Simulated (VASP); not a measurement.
# Te2Mo in VASP: single point with PBEsol+D4

Aim: the single point of Te2Mo with PBEsol+D4.

All numbers are computed with VASP 6.6.1; they aren't measurements. Logs are shortened: lines on timing, memory, paths and dates and some standing lists are left out, and cuts for length are marked.

**1. The cell of the first run**

The cell holds a slab with vacuum, 3 atoms: a = 3.462 Å, b = 3.462 Å, c = 21.820 Å, α = 90.00°, β = 90.00°, γ = 120.00°.

**2. Single point, PBEsol+D4**

The input, INCAR:

```
SYSTEM = Te2Mo
ALGO = Normal ; DIPOL = 0.5 0.5 0.424
EDIFF = 1E-6 ; ENCUT = 400
GGA = PS ; GGA_COMPAT = .False.
IDIPOL = 3 ; ISIF = 2
ISMEAR = 0 ; IVDW = 13
LASPH = .True. ; LCHARG = .False.
LDIPOL = .True. ; LREAL = .False.
LWAVE = .False. ; NBANDS = 20
NELM = 120 ; NELMDL = -8
PREC = Accurate ; SIGMA = 0.04
```

The input, KPOINTS:

```
k-points
0
Gamma
  12 12 1
  0 0 0
```

The input, POSCAR:

```
Te2Mo
1.0
    3.4622449028      0.0000000000      0.0000000000
   -1.7311224514      2.9983920399      0.0000000000
    0.0000000000      0.0000000000     21.8200000000
Te Mo
2 1
Direct
    0.6666666667      0.3333333333      0.3413709370
    0.6666666667      0.3333333333      0.5073489976
    0.3333333333      0.6666666667      0.4243357130
```

Potentials or basis: VASP PAW PBE potentials, release 64 (Te, Mo_sv).

Run with:

```
$ cat potpaw_PBE.64/Te/POTCAR potpaw_PBE.64/Mo_sv/POTCAR > POTCAR
$ mpirun -np 1 vasp_std > vasp.out
```

OUTCAR:

```text
SYSTEM = Te2Mo
   EDIFF = 1E-6
   ENCUT = 400
   GGA = PS
   ISIF = 2
   ISMEAR = 0
   IVDW = 13
   LASPH = .True.
   LREAL = .False.
   NELM = 120
   NELMDL = -8
   PREC = Accurate

 ion  position               nearest neighbor table
   1  0.667  0.333  0.341-   3 2.70   3 2.70   3 2.70   2 3.62
   2  0.667  0.333  0.507-   3 2.70   3 2.70   3 2.70   1 3.62
   3  0.333  0.667  0.424-   1 2.70   1 2.70   1 2.70   2 2.70   2 2.70   2 2.70

  LATTYP: Found a hexagonal cell.
 ALAT       =     3.4622449028
 C/A-ratio  =     6.3022693693

  Lattice vectors:

 A1 = (   3.4622449028,   0.0000000000,   0.0000000000)
 A2 = (  -1.7311224514,   2.9983920399,   0.0000000000)
 A3 = (   0.0000000000,   0.0000000000,  21.8200000000)

Analysis of symmetry for initial positions (statically):
=====================================================================
 Subroutine PRICEL returns:
 Original cell was already a primitive cell.

 Routine SETGRP: Setting up the symmetry group for a
 hexagonal supercell.

 Subroutine GETGRP returns: Found  6 space group operations
 (whereof  6 operations were pure point group operations)
 out of a pool of 24 trial point group operations.

The static configuration has the point symmetry C_3v.

Analysis of symmetry for dynamics (positions and initial velocities):
=====================================================================
 Subroutine PRICEL returns:
 Original cell was already a primitive cell.

 Routine SETGRP: Setting up the symmetry group for a
 hexagonal supercell.

 Subroutine GETGRP returns: Found  6 space group operations
 (whereof  6 operations were pure point group operations)
 out of a pool of 24 trial point group operations.

The dynamic configuration has the point symmetry C_3v.

 Subroutine INISYM returns: Found  6 space group operations
 (whereof  6 operations are pure point group operations),
 and found     1 'primitive' translations

----------------------------------------------------------------------------------------

                                     Primitive cell

  volume of cell :     226.5171

  direct lattice vectors                    reciprocal lattice vectors
     3.462244903  0.000000000  0.000000000     0.288829944  0.166756046  0.000000000
    -1.731122451  2.998392040  0.000000000     0.000000000  0.333512091  0.000000000
     0.000000000  0.000000000 21.820000000     0.000000000  0.000000000  0.045829514

  length of vectors
     3.462244903  3.462244903 21.820000000     0.333512091  0.333512091  0.045829514
[... 83 lines left out ...]
   ISIF   =      2    stress and relaxation
   ISYM   =      2    0-nonsym 1-usesym 2-fastsym
   POTIM  = 0.5000    time-step for ionic-motion
   TEBEG  =    0.0;   TEEND  =   0.0 temperature during run
   PSTRESS=    0.0 pullay stress
   NELECT =      26.0000    total number of electrons
   NUPDOWN=      -1.0000    fix difference up-down
   EMIN   =  10.00;   EMAX   =-10.00  energy-range for DOS
   EFERMI =   0.00;   METHOD = LEGACY
   ISMEAR =     0;   SIGMA  =   0.04  broadening in eV -4-tet -1-fermi 0-gaus
   EFERMI_NEDOS =   21; number of points for ismear=-14 and -15
   IALGO  =     38    algorithm
   IMIX   =      4    mixing-type and parameters
     AMIX     =   0.40;   BMIX     =  1.00
     AMIX_MAG =   1.60;   BMIX_MAG =  1.00
  volume/ion in A,a.u.               =      75.51       509.54
  Fermi-wavevector in a.u.,A,eV,Ry     =   0.795608  1.503481  8.612373  0.632992
  Thomas-Fermi vector in A             =   1.901969
   LORBIT       =      0    0 simple, 1 ext, 2 COOP (PROOUT), +10 PAW based schemes
   GGA     = PS    functional components
   LHFCALC =     F    Hartree Fock is set to
   AEXX    =    0.0000 exact exchange contribution
   IVDW    =    13    specifies the selected vdW correction
   LEPSILON=     F    determine dielectric tensor
   LRPA    =     F    only Hartree local field effects (RPA)
 non-spin polarized calculation
 Gauss-broadening in eV      SIGMA  =   0.04
  energy-cutoff  :      400.00
  volume of cell :      226.52
 maximum number of plane-waves:      4163
 NGX is ok and might be reduce to    24
   NGX = 11   NGY = 11   NGZ = 71

 dipolmoment           0.000000      0.000000      0.000057 electrons x Angstroem

 number of electron      26.0000004 magnetization

 dipolmoment           0.000000      0.000000     -0.000086 electrons x Angstroem

 Free energy of the ion-electron system (eV)
  ---------------------------------------------------
  ext. energy  EPLUGINS =         0.00000000
  ---------------------------------------------------
  free energy    TOTEN  =       -19.60777752 eV

  energy without entropy =      -19.60777752  energy(sigma->0) =      -19.60777752

 E-fermi :  -0.3659     XC(G=0):  -3.9311

 val. band max:       -0.6878883559   @ k =   0.3333   0.3333   0.0000
 cond. band min:       0.5863124983   @ k =   0.3333   0.3333   0.0000
 fundamental gap:      1.2742008542
 Fermi energy:        -0.3658968926

 k-point     1 :       0.0000    0.0000    0.0000
  band No.  band energies     occupation
      1     -61.1904      2.00000
      2     -35.4275      2.00000
      3     -35.2465      2.00000
      4     -35.2465      2.00000
      5     -13.5684      2.00000
      6     -12.6047      2.00000
[... 426 lines left out ...]
     19       4.5333      0.00000
     20       6.6594      0.00000

------------------------ aborting loop because EDIFF is reached ----------------------------------------

 vacuum level on the upper side and lower side of the slab       (xc-potential included)        -0.012        -0.011

  DFT-D4 for vdW energy calculation

  Edisp (eV):   -0.68825

  FORCE on cell =-STRESS in cart. coord.  units (eV):
  Direction    XX          YY          ZZ          XY          YZ          ZX
  --------------------------------------------------------------------------------------
  -------------------------------------------------------------------------------------
  Total      -0.04671    -0.04671    -0.01622     0.00000     0.00000     0.00000
  in kB      -0.33037    -0.33037    -0.11469     0.00000     0.00000     0.00000
  external pressure =       -0.26 kB  Pullay stress =        0.00 kB

 VOLUME and BASIS-vectors are now :
 -----------------------------------------------------------------------------
  energy-cutoff  :      400.00
  volume of cell :      226.52
      direct lattice vectors                 reciprocal lattice vectors
     3.462244903  0.000000000  0.000000000     0.288829944  0.166756046  0.000000000
    -1.731122451  2.998392040  0.000000000     0.000000000  0.333512091  0.000000000
     0.000000000  0.000000000 21.820000000     0.000000000  0.000000000  0.045829514

 POSITION                                       TOTAL-FORCE (eV/Angst)
 -----------------------------------------------------------------------------------
      1.73112      0.99946      7.44871        -0.000000      0.000000     -0.028353
      1.73112      0.99946     11.07036         0.000000      0.000000      0.016638
     -0.00000      1.99893      9.25901        -0.000000      0.000000      0.011715
 -----------------------------------------------------------------------------------
    total drift:                                0.000000     -0.000000     -0.001121

  FREE ENERGIE OF THE ION-ELECTRON SYSTEM (eV)
  ---------------------------------------------------
  free  energy   TOTEN  =       -20.2960273367 eV

  energy  without entropy=      -20.2960273367  energy(sigma->0) =      -20.29602734

 vacuum level on the upper side and lower side of the slab         4.209         4.211
```

Wall time 2.8 min (1 thread of Intel Xeon 8259CL, shared host); peak memory 0.29 GiB.

What came out:

```
Free energy                : -20.2960 eV
Largest force              : 0.028 eV/Å
Band gap on the k mesh     : 1.27 eV
Dispersion energy per atom : -0.229 eV
```

Forces on the atoms (eV/Å):
```
Te   0.000  0.000 -0.028
Te   0.000  0.000  0.017
Mo   0.000  0.000  0.012
```

Caveat: the PAW data sets were made with another functional, which shifts forces and pressure a little; spin-orbit coupling is left out, which moves the levels of the heavy elements.
